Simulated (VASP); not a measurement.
PbO:

```
CELL_PARAMETERS angstrom
4.19838 0.00000 0.00000
-2.09919 3.63591 0.00000
0.00000 0.00000 5.85558
ATOMIC_POSITIONS crystal
Pb 0.33333 0.66667 0.98581
Pb 0.66667 0.33333 0.48581
O 0.33333 0.66667 0.38919
O 0.66667 0.33333 0.88919
```

* Program: VASP 6.6.1
* Task: relaxation of cell and atoms
* Functional: PBEsol
* Potentials or basis: VASP PAW PBE potentials, release 64 (Pb_d, O)
* Cutoff: 600 eV
* k mesh: 6 × 6 × 4
* Occupations: fermi-dirac, width 0.02 eV
* Spin: no spin polarisation

At the start: pressure -3.2 GPa; volume 22.35 Å³/atom.

Question: Where does the relaxation end?

Answer: Over 15 steps the energy falls by 12.9 meV/atom and the volume is 21.06 Å³/atom (-5.8 %); space group P6_3mc (No. 186, to 0.1 Å) before and after.

The path:
| step | energy change (eV) | largest force (eV/Å) | pressure (GPa) | volume (Å³) |
| --- | --- | --- | --- | --- |
| 1 | 0.0000 | 0.0505 | -3.20 | 89.39 |
| 2 | -0.0378 | 0.1455 | 1.32 | 83.73 |
| 3 | -0.0439 | 0.0889 | -0.02 | 85.20 |
| 4 | -0.0451 | 0.0568 | -0.03 | 85.09 |
| 5 | -0.0458 | 0.0088 | 0.02 | 84.91 |
| 6 | -0.0469 | 0.0087 | -0.02 | 84.86 |
| 7 | -0.0495 | 0.0099 | -0.08 | 84.71 |
| 8 | -0.0511 | 0.0204 | -0.11 | 84.36 |
| 9 | -0.0512 | 0.0175 | -0.09 | 84.46 |
| 10 | -0.0513 | 0.0002 | 0.18 | 83.96 |
| 11 | -0.0514 | 0.0077 | 0.08 | 84.17 |
| 12 | -0.0514 | 0.0086 | 0.06 | 84.19 |
| 13 | -0.0513 | 0.0154 | -0.09 | 84.31 |
| 14 | -0.0514 | 0.0010 | -0.02 | 84.23 |
| 15 | -0.0514 | 0.0018 | -0.01 | 84.23 |

Final structure:
```yaml
crystal:
  lattice:
    - [4.17056, 0.00000, 0.00000]
    - [-2.08528, 3.61181, 0.00000]
    - [0.00000, 0.00000, 5.59151]
  atoms:
    - { symbol: Pb, position: [0.33333, 0.66667, 0.97833] }
    - { symbol: Pb, position: [0.66667, 0.33333, 0.47833] }
    - { symbol: O, position: [0.33333, 0.66667, 0.39667] }
    - { symbol: O, position: [0.66667, 0.33333, 0.89667] }
```

Caveat: the structure was generated, so it needn't be the stable form of PbO; the PAW data sets were made with another functional, which shifts forces and pressure a little.

Run time: the PBEsol cell relaxation behind this (4 atoms in its input) needed 8.3 min of wall time on one MPI rank of Intel Xeon Platinum 8259CL (Skylake/Cascade Lake). The command was `mpirun -np 1 vasp_std > vasp.out`. The host was shared with other jobs, which can slow a run.
